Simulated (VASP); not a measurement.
Here is a VASP 6.6.1 calculation.

Contents of INCAR:

```
ALGO = Normal ; DIPOL = 0.5 0.5 0.494
EDIFF = 1E-6 ; ENCUT = 400
GGA = PS ; GGA_COMPAT = F
IDIPOL = 3 ; ISIF = 2
ISMEAR = 1 ; IVDW = 13
LASPH = T ; LCHARG = F
LDIPOL = T ; LREAL = F
LWAVE = F ; NBANDS = 40
NELM = 120 ; NELMDL = -8
PREC = Accurate ; SIGMA = 0.1
```

File KPOINTS:

```
k-points
0
Gamma
  12 12 1
```

POSCAR

```
Zr3MoS2
1.0
    1.5891555734      2.7524981942      0.0000000000
   -3.1783111468      0.0000000000      0.0000000000
    0.0000000000      0.0000000000     25.1112758847
Zr S Mo
3 2 1
Direct
    0.3333333333      0.6666666667      0.2787592328
    0.6666666667      0.3333333333      0.3740986478
    0.3333333333      0.6666666667      0.4780715001
    0.6666666667      0.3333333333      0.5476183799
    0.6666666667      0.3333333333      0.6744119898
    0.3333333333      0.6666666667      0.6140093186
```

Potentials or basis: VASP PAW PBE potentials, release 64 (Zr_sv, S, Mo_sv).

Launch:

```bash
$ cat potpaw_PBE.64/Zr_sv/POTCAR potpaw_PBE.64/S/POTCAR potpaw_PBE.64/Mo_sv/POTCAR > POTCAR
$ mpirun -np 1 vasp_std > vasp.out
```

(1) Predict the dispersion energy per atom.

(2) Estimate the band gap on the k mesh.

(3) What does it give for the largest force?

## Answers

(1) -0.167 eV.

(2) zero (bands 31 and 32 overlap by 0.82 eV).

(3) 0.034 eV/Å.

Caveat: the PAW data sets were made with another functional, which shifts forces and pressure a little.

Cost: the PBEsol+D4 single point behind this (6 atoms in its input) took 7 min on one MPI rank of Intel Xeon (Emerald Rapids). The host was shared with other jobs, which can slow a run.
